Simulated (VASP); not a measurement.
Crystal: Co3C2.

```
Co C
1.0
     3.20181    0.00000    0.00000
    -1.60091    2.77285    0.00000
     0.00000    0.00000    4.98150
Co C
3 2
Cartesian
  0.0000 0.0000 0.0000
  0.0000 1.8486 3.2131
  1.6009 0.9243 1.7684
  0.0000 1.8486 1.2205
  1.6009 0.9243 3.7610
```

```yaml
Program: VASP 6.6.1
Task: relaxation of cell and atoms
Functional: PBE
Potentials_or_basis: VASP PAW PBE potentials, release 64 (Co, C)
Cutoff: 600 eV
k_mesh: 6 × 6 × 4
Occupations: gaussian, width 0.1 eV
Spin: no spin polarisation
```

At the start: pressure -8.3 GPa; volume 8.85 Å³/atom.

Task: How do energy, volume and symmetry change on relaxing?

Result: Over 7 steps the energy falls by 42.7 meV/atom and the volume is 8.56 Å³/atom (-3.2 %); space group P-3m1 (No. 164, to 0.1 Å) before and after.

The path:
| step | energy change (eV) | largest force (eV/Å) | pressure (GPa) | volume (Å³) |
| --- | --- | --- | --- | --- |
| 1 | 0.0000 | 1.9355 | -8.31 | 44.23 |
| 2 | -0.1396 | 0.5046 | 12.54 | 41.35 |
| 3 | -0.1907 | 0.4312 | 4.39 | 42.27 |
| 4 | -0.2027 | 0.2837 | -2.90 | 43.31 |
| 5 | -0.2089 | 0.1265 | -0.29 | 42.92 |
| 6 | -0.2113 | 0.0808 | -0.13 | 42.88 |
| 7 | -0.2136 | 0.0137 | 0.29 | 42.79 |

Final structure:
```
Co C
1.0
     3.13742    0.00000    0.00000
    -1.56871    2.71709    0.00000
     0.00000    0.00000    5.02013
Co C
3 2
Direct
  0.00000 0.00000 0.00000
  0.33333 0.66667 0.66112
  0.66667 0.33333 0.33888
  0.33333 0.66667 0.24200
  0.66667 0.33333 0.75800
```

Caveat: the k points lie up to 0.39 Å⁻¹ apart in the final cell, too coarse for converged energies and pressures of a metal; the run has no spin polarisation.

The PBE cell relaxation behind this (5 atoms in its input) took 1.9 min of wall time on one MPI rank of Intel Xeon 6975P-C (Granite Rapids). Launch command: `mpirun -np 1 vasp_std > vasp.out`. The host was shared with other jobs.
